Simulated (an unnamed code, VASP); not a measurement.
## BN: VASP beside the unnamed code

File INCAR:

```
SYSTEM = BN
  ALGO = Normal
  DIPOL = 0.5 0.5 0.500
  EDIFF = 1E-6
  ENCUT = 520
  GGA = CA
  GGA_COMPAT = .FALSE.
  IDIPOL = 3
  ISIF = 2
  ISMEAR = 0
  LASPH = .TRUE.
  LCHARG = .FALSE.
  LDIPOL = .TRUE.
  LREAL = .FALSE.
  LWAVE = .FALSE.
  NBANDS = 11
  NELM = 120
  NELMDL = -8
  PREC = Accurate
  SIGMA = 0.02
```

Contents of KPOINTS:

```
k-points
0
G
  12 12 1
  0 0 0
```

POSCAR

```
BN
1.0
    2.3970000000      0.0000000000      0.0000000000
   -1.1985000000      2.0758628929      0.0000000000
    0.0000000000      0.0000000000     28.0000000000
B N
1 1
Direct
    0.3333333333      0.6666666667      0.5153035714
    0.6666666667      0.3333333333      0.4846964286
```

Input for the unnamed code:

```yaml
crystal:
  lattice:
    - [2.397, 0.0, 0.0]
    - [-1.1985, 2.0758628929, 0.0]
    - [0.0, 0.0, 28.0]
  atoms:
    - { symbol: B, position: [0.3333333333, 0.6666666667, 0.5153035714] }
    - { symbol: "N", position: [0.6666666667, 0.3333333333, 0.4846964286] }
  periodic: [true, true, false]
basis:
  ecutwfc: 420
kpoints:
  mp_grid: { grid: [12, 12, 1] }
hamiltonian:
  xc: lda
scf:
  occupations: { method: gaussian, width: 0.02 }
output:
  forces: true
  stress: true
  eigenvalues: true
```

Alike in both runs: task single point; functional LDA; k mesh 12 × 12 × 1; occupations gaussian, width 0.02 eV; no spin polarisation.

```csv
,VASP,unnamed code
version,VASP 6.6.1,unnamed code
potentials or method,"VASP PAW LDA potentials, release 64 (B, N), cutoff 520 eV","scalar-relativistic, plane waves, PAW"
valence electrons in the cell,8,8
```

```csv
,VASP,unnamed code,unnamed code less VASP
gap on the k mesh at the Fermi level (eV),none,none,-
rms of the force components (eV/Å),4.579,4.606,+0.0274
```

LDA's correlation is that of Perdew and Zunger in VASP and of Perdew and Wang (1992) in the unnamed code. Atom by atom the forces differ by 0.027 eV/Å (rms over components). A gap of «none» marks a metal or a gap that the smearing closes.

Run times:

- unnamed code: 2.4 s of wall time on 1 thread of an Intel Xeon 6975P-C (Granite Rapids), started by `dft run input.yaml --threads 1 --pin off --max-ram 3072MiB --backend cpu --events-out ev --progress --plain --runs-dir out`.

Each time is that of a single run on a host shared with other jobs, which can slow it. A time includes anything else that the run computed. The unnamed code was a development build.
